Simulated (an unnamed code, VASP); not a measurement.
**One calculation of TiO2, two programs**

```xyz
6
Lattice="4.5002 0.0000 0.0000 0.0000 4.5002 0.0000 0.0000 0.0000 2.8986" Properties=species:S:1:pos:R:3 pbc="T T T"
Ti    0.0000    0.0000    0.0000
Ti    2.2501    2.2501    1.4493
O     1.3771    1.3771    0.0000
O     0.8730    3.6272    1.4493
O     3.1232    3.1232    0.0000
O     3.6272    0.8730    1.4493
```

Change from the starting cell: volume scaled by 0.94.

Alike in both runs: task single point; functional PBE; k mesh 7 × 7 × 10; occupations fermi-dirac, width 0.05 eV; no spin polarisation.

```csv
,VASP,unnamed code
version,VASP 6.6.1,unnamed code
potentials or method,"VASP PAW PBE potentials, release 64 (Ti_sv, O), cutoff 520 eV","all-electron LAPW, scalar-relativistic"
```

VASP gave:

| Property | Result |
| --- | --- |
| gap on the k mesh at the Fermi level (eV) | 2.06 |
| pressure (GPa) | 23.8 |
| traceless stress, the component that is largest in VASP (GPa) | 2.93 |
| rms of the force components (eV/Å) | 0.299 |

**Question.** Estimate the unnamed code's values.

**Answer.** gap on the k mesh at the Fermi level (eV): 2.09; pressure (GPa): 23.0; traceless stress, the component that is largest in VASP (GPa): 2.66; rms of the force components (eV/Å): 0.283.

Atom by atom the forces differ by 0.016 eV/Å (rms over components). The unnamed code ran all-electron here, and VASP with PAW potentials.

Time and hardware:

|  | VASP | unnamed code |
| --- | --- | --- |
| wall time | not given | 66 s |
| run on | 1 core | 2 threads |
| processor | Intel Xeon 6975P-C (Granite Rapids) | Arm Neoverse V1 |
| launch command | `mpirun -np 1 vasp_std > vasp.out` | `dft run input.yaml --threads 2 --pin off --max-ram 6144MiB --backend cpu --events-out ev --progress --plain --runs-dir out` |

Each run was timed once on a host shared with other jobs, which can slow it. A time includes anything else that the run computed. The unnamed code was a development build. These times show the scale of the cost.
